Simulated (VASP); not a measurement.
# Pd2Au (P1) in VASP: relaxation of cell and atoms with r2SCAN

Aim: the relaxation of cell and atoms of Pd2Au with r2SCAN.

Everything below comes from runs of VASP 6.6.1. Logs are shortened: lines on timing, memory, paths and dates and some standing lists are left out, and cuts for length are marked.

## Step 1: The cell of the first run

The typed cell holds 12 atoms: a = 5.680 Å, b = 5.680 Å, c = 6.957 Å, α = 90.00°, β = 90.00°, γ = 120.00°.

## Step 2: Relaxation of cell and atoms, r2SCAN

File POSCAR:

```
Pd2Au
1.0
   -4.0165977000     -4.0165977000      0.0000000000
    0.0000000000      4.0165977000      4.0165977000
   -4.0165977000      4.0165977000     -4.0165977000
Pd Au
8 4
Direct
    0.8324778386      0.1713655221      0.6663462190
    0.3337357751      0.1637891792      0.6684816527
    0.6687903379      0.3380591976      0.3299463832
    0.1641633482      0.3352202882      0.3312346350
    0.8313385604      0.6667740113      0.6660472815
    0.3417200034      0.6703538737      0.6669104576
    0.6688143926      0.8343438382      0.3312986469
    0.1726063154      0.8346148607      0.3328478995
    0.4980302435      0.0017852695      0.0038394256
    0.0004237995      0.9964926902      0.9984150651
    0.5023533717      0.4989125367      0.0000814415
    0.0050400447      0.5031444739      0.0040477429
```

File INCAR.step1:

```
PREC = Accurate
ENCUT = 600
ISMEAR = 0
SIGMA = 0.1
LREAL = F
LASPH = T
NELM = 60
ISYM = 0
GGA = PE
ALGO = Normal
EDIFF = 1E-4
LWAVE = T
LCHARG = F
KPAR = 4
```

File INCAR.step2:

```
PREC = Accurate
ENCUT = 600
EDIFF = 1E-6
ISMEAR = 0
SIGMA = 0.1
LREAL = F
LASPH = T
NELM = 60
ALGO = Normal
ISIF = 3
LWAVE = F
LCHARG = F
METAGGA = R2SCAN
LMIXTAU = T
IBRION = 2
NSW = 70
EDIFFG = -0.04
ISYM = 0
ISTART = 1
KPAR = 4
```

File KPOINTS:

```
Automatic mesh
0
Gamma
  3 3 2
  0 0 0.5
```

Potentials or basis: VASP PAW PBE potentials, release 64 (Pd, Au).

The run is started by

```bash
$ cat potpaw_PBE.64/Pd/POTCAR potpaw_PBE.64/Au/POTCAR > POTCAR
$ cp INCAR.step1 INCAR
$ mpirun -np 4 vasp_std > vasp.out
$ cp INCAR.step2 INCAR
$ mpirun -np 4 vasp_std > vasp.out
```

OUTCAR:

```text
PREC = Accurate
   ENCUT = 600
   EDIFF = 1E-6
   ISMEAR = 0
   LREAL = F
   LASPH = T
   NELM = 60
   ISIF = 3
   METAGGA = R2SCAN
   IBRION = 2
   NSW = 70
   EDIFFG = -0.04
   ISYM = 0
   ISTART = 1

 ion  position               nearest neighbor table
   1  0.832  0.171  0.666-   2 2.81   6 2.82   5 2.82   4 2.85   3 2.85  10 2.86   7 2.86  12 2.86
                             5 2.86   6 2.86   9 2.87   2 2.87
   2  0.334  0.164  0.668-   1 2.81  10 2.82   6 2.83   9 2.83  11 2.84   5 2.84   8 2.84   5 2.84
                             6 2.86   1 2.87   3 2.87   4 2.88
   3  0.669  0.338  0.330-  11 2.80  12 2.81   9 2.81   7 2.82   4 2.82   8 2.84   8 2.84   5 2.84
                             1 2.85   4 2.86   7 2.86   2 2.87
   4  0.164  0.335  0.331-  12 2.79   8 2.81   3 2.82   7 2.83  11 2.84   1 2.85   7 2.85  10 2.85
                             3 2.86   6 2.86   8 2.87   2 2.88
   5  0.831  0.667  0.666-   6 2.79   1 2.82  10 2.82  11 2.83   2 2.84   7 2.84   2 2.84   3 2.84
                             8 2.86   1 2.86  12 2.88   6 2.89
   6  0.342  0.670  0.667-   5 2.79   1 2.82   2 2.83   7 2.84  11 2.84   8 2.84   2 2.86   9 2.86
                             4 2.86   1 2.86  12 2.87   5 2.89
   7  0.669  0.834  0.331-   3 2.82   8 2.82   9 2.82   4 2.83  10 2.83  11 2.83   6 2.84   5 2.84
                             4 2.85   1 2.86   8 2.86   3 2.86
   8  0.173  0.835  0.333-   9 2.79  12 2.81   4 2.81   7 2.82   3 2.84   3 2.84   2 2.84   6 2.84
                            10 2.85   7 2.86   5 2.86   4 2.87
   9  0.498  0.002  0.004-   8 2.79   3 2.81  11 2.81  10 2.81  12 2.82   7 2.82   2 2.83   6 2.86
                            12 2.86   1 2.87  11 2.87  10 2.87
  10  0.000  0.996  0.998-   9 2.81  12 2.82   2 2.82   5 2.82  11 2.83   7 2.83   8 2.85  11 2.85
                             4 2.85   1 2.86  12 2.87   9 2.87
  11  0.502  0.499  0.000-   3 2.80   9 2.81  10 2.83   5 2.83   7 2.83   2 2.84   6 2.84  12 2.84
                             4 2.84  12 2.84  10 2.85   9 2.87
  12  0.005  0.503  0.004-   4 2.79   3 2.81   8 2.81  10 2.82   9 2.82  11 2.84  11 2.84   1 2.86
                             9 2.86  10 2.87   6 2.87   5 2.88

IMPORTANT INFORMATION: All symmetrisations will be switched off!
NOSYMM: (Re-)initialisation of all symmetry stuff for point group C_1.

----------------------------------------------------------------------------------------

                                     Primitive cell

  volume of cell :     194.4000

  direct lattice vectors                    reciprocal lattice vectors
    -4.016597700 -4.016597700  0.000000000    -0.165977954 -0.082988977  0.082988977
     0.000000000  4.016597700  4.016597700    -0.082988977  0.082988977  0.165977954
    -4.016597700  4.016597700 -4.016597700    -0.082988977  0.082988977 -0.082988977

  length of vectors
     5.680326942  5.680326942  6.956951290     0.203280647  0.203280647  0.143741124

  position of ions in fractional coordinates (direct lattice)
     0.832477839  0.171365522  0.666346219
     0.333735775  0.163789179  0.668481653
     0.668790338  0.338059198  0.329946383
     0.164163348  0.335220288  0.331234635
     0.831338560  0.666774011  0.666047281
     0.341720003  0.670353874  0.666910458
     0.668814393  0.834343838  0.331298647
     0.172606315  0.834614861  0.332847900
     0.498030243  0.001785269  0.003839426
     0.000423799  0.996492690  0.998415065
     0.502353372  0.498912537  0.000081442
     0.005040045  0.503144474  0.004047743

  ion indices of the primitive-cell ions
   primitive index   ion index
                 1           1
                 2           2
                 3           3
                 4           4
                 5           5
                 6           6
                 7           7
                 8           8
                 9           9
                10          10
                11          11
                12          12

----------------------------------------------------------------------------------------

 KPOINTS: Automatic mesh

Automatic generation of k-mesh.
 Grid dimensions read from file:
 generate k-points for:    3    3    2

 Generating k-lattice:

  Cartesian coordinates                     Fractional coordinates (reciprocal lattice)
    -0.055325985 -0.027662992  0.027662992     0.333333333  0.000000000  0.000000000
    -0.027662992  0.027662992  0.055325985     0.000000000  0.333333333  0.000000000
    -0.041494488  0.041494488 -0.041494488     0.000000000  0.000000000  0.500000000

  Length of vectors
     0.067760216  0.067760216  0.071870562

  Shift w.r.t. Gamma in fractional coordinates (k-lattice)
     0.000000000  0.000000000  0.500000000

 Subroutine IBZKPT returns following result:
 ===========================================

 Found      9 irreducible k-points:

 Following reciprocal coordinates:
            Coordinates               Weight
  0.000000  0.000000  0.250000      2.000000
  0.333333  0.000000  0.250000      2.000000
  0.000000  0.333333  0.250000      2.000000
 -0.333333  0.333333  0.250000      2.000000
 -0.333333  0.000000  0.250000      2.000000
  0.000000 -0.333333  0.250000      2.000000
  0.333333 -0.333333  0.250000      2.000000
  0.333333  0.333333  0.250000      2.000000
 -0.333333 -0.333333  0.250000      2.000000
   k-points           NKPTS =      9   k-points in BZ     NKDIM =      9   number of bands    NBANDS=     74
   number of dos      NEDOS =    301   number of ions     NIONS =     12
   total plane-waves  NPLWV = 129024
   dimension x,y,z NGX =    48 NGY =   48 NGZ =   56
   dimension x,y,z NGXF=    96 NGYF=   96 NGZF=  112
   ions per type =               8   4
   NGX,Y,Z   is equivalent  to a cutoff of  14.05, 14.05, 13.38 a.u.
   NGXF,Y,Z  is equivalent  to a cutoff of  28.10, 28.10, 26.76 a.u.
 SYSTEM =  unknown system
   PREC   = accura    normal or accurate (medium, high low for compatibility)
   ISTART =      1    job   : 0-new  1-cont  2-samecut
   ICHARG =      0    charge: 1-file 2-atom 10-const
   ISPIN  =      1    spin polarized calculation?
   LNONCOLLINEAR =      F non collinear calculations
   LSORBIT =      F    spin-orbit coupling
   LASPH  =      T    aspherical Exc in radial PAW
   ENCUT  =  600.0 eV  44.10 Ry    6.64 a.u.  11.35 11.35 13.89*2*pi/ulx,y,z
   NELM   =     60;   NELMIN=  2; NELMDL=  0     # of ELM steps
   EDIFF  = 0.1E-05   stopping-criterion for ELM
   LREAL  =      F    real-space projection
   EDIFFG = -.4E-01   stopping-criterion for IOM
   NSW    =     70    number of steps for IOM
   IBRION =      2    ionic relax: 0-MD 1-quasi-New 2-CG
   NFREE  =      1    steps in history (QN), initial steepest desc. (CG)
   ISIF   =      3    stress and relaxation
   ISYM   =      0    0-nonsym 1-usesym 2-fastsym
   POTIM  = 0.5000    time-step for ionic-motion
   TEBEG  =    0.0;   TEEND  =   0.0 temperature during run
   PSTRESS=    0.0 pullay stress
   NELECT =     124.0000    total number of electrons
   NUPDOWN=      -1.0000    fix difference up-down
   EMIN   =  10.00;   EMAX   =-10.00  energy-range for DOS
   EFERMI =   0.00;   METHOD = LEGACY
   ISMEAR =     0;   SIGMA  =   0.10  broadening in eV -4-tet -1-fermi 0-gaus
   EFERMI_NEDOS =   21; number of points for ismear=-14 and -15
   IALGO  =     38    algorithm
   IMIX   =      4    mixing-type and parameters
     AMIX     =   0.40;   BMIX     =  1.00
     AMIX_MAG =   1.60;   BMIX_MAG =  1.00
  volume/ion in A,a.u.               =      16.20       109.32
  Fermi-wavevector in a.u.,A,eV,Ry     =   1.409235  2.663067 27.020384  1.985942
  Thomas-Fermi vector in A             =   2.531311
   LORBIT       =      0    0 simple, 1 ext, 2 COOP (PROOUT), +10 PAW based schemes
   METAGGA = R2SCAN    functional components
   LHFCALC =     F    Hartree Fock is set to
   AEXX    =    0.0000 exact exchange contribution
   IVDW    =     0    specifies the selected vdW correction
   LEPSILON=     F    determine dielectric tensor
   LRPA    =     F    only Hartree local field effects (RPA)
 conjugate gradient relaxation of ions
 non-spin polarized calculation
 Gauss-broadening in eV      SIGMA  =   0.10
  energy-cutoff  :      600.00
  volume of cell :      194.40
 maximum number of plane-waves:      6514
 NGX is ok and might be reduce to    48

--------------------------------------- Ionic step        1  -------------------------------------------

 number of electron     124.0000003 magnetization

 Free energy of the ion-electron system (eV)
  ---------------------------------------------------
  ext. energy  EPLUGINS =         0.00000000
  ---------------------------------------------------
  free energy    TOTEN  =      -386.39320228 eV

  energy without entropy =     -386.32990083  energy(sigma->0) =     -386.36155156

------------------------ aborting loop because EDIFF is reached ----------------------------------------

  FORCE on cell =-STRESS in cart. coord.  units (eV):
  Direction    XX          YY          ZZ          XY          YZ          ZX
  --------------------------------------------------------------------------------------
  -------------------------------------------------------------------------------------
  Total       -5.4586288     -5.4571399     -5.4185556     -0.6381082     -0.6569126      0.6866630
  in kB      -44.9881239    -44.9758533    -44.6578549     -5.2590661     -5.4140457      5.6592380
  external PRESSURE =     -44.8739440 kB  Pullay stress =       0.0000000 kB
[... 119 lines left out ...]
  FREE ENERGIE OF THE ION-ELECTRON SYSTEM (eV)
  ---------------------------------------------------
  free  energy   TOTEN  =      -386.5248721966 eV

  energy  without entropy=     -386.4711808858  energy(sigma->0) =     -386.49802654

[... ionic steps 4 to 7 ...]

--------------------------------------- Ionic step        8  -------------------------------------------

 number of electron     124.0000007 magnetization

------------------------ aborting loop because EDIFF is reached ----------------------------------------

  FORCE on cell =-STRESS in cart. coord.  units (eV):
  Direction    XX          YY          ZZ          XY          YZ          ZX
  --------------------------------------------------------------------------------------
  -------------------------------------------------------------------------------------
  Total        0.2009851      0.1996935      0.1952930      0.0121407      0.0032595     -0.0005756
  in kB        1.7072323      1.6962604      1.6588817      0.1031269      0.0276874     -0.0048893
  external PRESSURE =       1.6874581 kB  Pullay stress =       0.0000000 kB
[... 77 lines left out ...]
  energy  without entropy=     -386.5341069221  energy(sigma->0) =     -386.56024756

--------------------------------------- Ionic step       10  -------------------------------------------

 number of electron     124.0000007 magnetization

 Free energy of the ion-electron system (eV)
  ---------------------------------------------------
  ext. energy  EPLUGINS =         0.00000000
  ---------------------------------------------------
  free energy    TOTEN  =      -386.58707968 eV

  energy without entropy =     -386.53474969  energy(sigma->0) =     -386.56091469

 E-fermi :   9.0022     XC(G=0): -13.8491

 val. band max:        8.9278306643   @ k =   0.0000   0.3333   0.2500
 cond. band min:       9.0718359069   @ k =   0.0000   0.0000   0.2500
 fundamental gap:      0.1440052426
 Fermi energy:         9.0021518758

 k-point     1 :       0.0000    0.0000    0.2500
  band No.  band energies     occupation
      1       0.4177      2.00000
      2       2.1402      2.00000
      3       2.1411      2.00000
      4       2.1411      2.00000
      5       2.8029      2.00000
      6       2.9947      2.00000
[... 721 lines left out ...]
  FREE ENERGIE OF THE ION-ELECTRON SYSTEM (eV)
  ---------------------------------------------------
  free  energy   TOTEN  =      -386.5870796840 eV

  energy  without entropy=     -386.5347496925  energy(sigma->0) =     -386.56091469

 reached required accuracy - stopping structural energy minimisation
```

It took 46 min on 4 MPI ranks of Oxide Virtual Turin-like, shared host; peak memory 0.47 GiB.

What came out:

| Item | Value |
| --- | --- |
| Free energy | -386.5871 eV |
| Relaxed volume | 15.73 Å³/atom |
| Relaxed cell | a = 5.603 Å, b = 5.603 Å, c = 6.943 Å, α = 90.00°, β = 90.00°, γ = 120.00° |
| Space group after relaxing (to 0.1 Å) | P-3m1 (No. 164) |
| Energy gained by relaxing | 16.2 meV/atom |
| Ionic steps | 10 |
| Pressure after relaxing | 0.0 GPa |
| Largest force after relaxing | 0.031 eV/Å |
| Band gap on the k mesh | zero (bands 62 and 63 overlap by 0.49 eV) |

Forces on the atoms (eV/Å):
```
Pd  -0.016  0.000 -0.011
Pd  -0.004 -0.007  0.008
Pd   0.002 -0.007 -0.011
Pd   0.000 -0.008 -0.003
Pd  -0.004  0.000 -0.005
Pd   0.010  0.011 -0.007
Pd   0.006 -0.011 -0.002
Pd   0.002  0.010  0.001
Au  -0.001 -0.024  0.009
Au  -0.007  0.028  0.011
Au  -0.007  0.020  0.015
Au   0.018 -0.013 -0.007
```

The path:
| step | energy change (eV) | largest force (eV/Å) | pressure (GPa) | volume (Å³) |
| --- | --- | --- | --- | --- |
| 1 | 0.0000 | 0.6134 | -4.49 | 194.40 |
| 2 | -0.0149 | 0.3309 | 7.51 | 181.91 |
| 3 | -0.1317 | 0.4935 | 1.20 | 187.74 |
| 4 | -0.1865 | 0.1494 | 0.41 | 188.39 |
| 5 | -0.1888 | 0.1595 | 0.27 | 188.56 |
| 6 | -0.1918 | 0.0615 | -0.41 | 189.26 |
| 7 | -0.1918 | 0.0637 | -0.38 | 189.22 |
| 8 | -0.1931 | 0.0800 | 0.17 | 188.62 |
| 9 | -0.1932 | 0.0709 | 0.11 | 188.71 |
| 10 | -0.1939 | 0.0315 | 0.05 | 188.77 |

Final structure:
```yaml
crystal:
  lattice:
    - [-3.96157, -3.96165, 0.00005]
    - [-0.00043, 3.96203, 3.96216]
    - [-4.00863, 4.00876, -4.00843]
  atoms:
    - { symbol: Pd, position: [0.83471, 0.16812, 0.66261] }
    - { symbol: Pd, position: [0.33466, 0.16778, 0.66279] }
    - { symbol: Pd, position: [0.66841, 0.33522, 0.33720] }
    - { symbol: Pd, position: [0.16834, 0.33489, 0.33717] }
    - { symbol: Pd, position: [0.83495, 0.66795, 0.66264] }
    - { symbol: Pd, position: [0.33527, 0.66810, 0.66276] }
    - { symbol: Pd, position: [0.66848, 0.83506, 0.33721] }
    - { symbol: Pd, position: [0.16851, 0.83485, 0.33717] }
    - { symbol: Au, position: [0.50156, 0.00101, 0.00036] }
    - { symbol: Au, position: [0.00127, 0.00037, 0.99962] }
    - { symbol: Au, position: [0.50141, 0.50039, 0.99980] }
    - { symbol: Au, position: [0.00192, 0.50113, 0.00016] }
```

Caveat: the k points lie up to 0.45 Å⁻¹ apart in the final cell; the PAW data sets were made with another functional, which shifts forces and pressure a little; spin-orbit coupling is left out, which moves the levels of the heavy elements.

The gap in the log of VASP goes by the Fermi energy; the results here count the filled bands.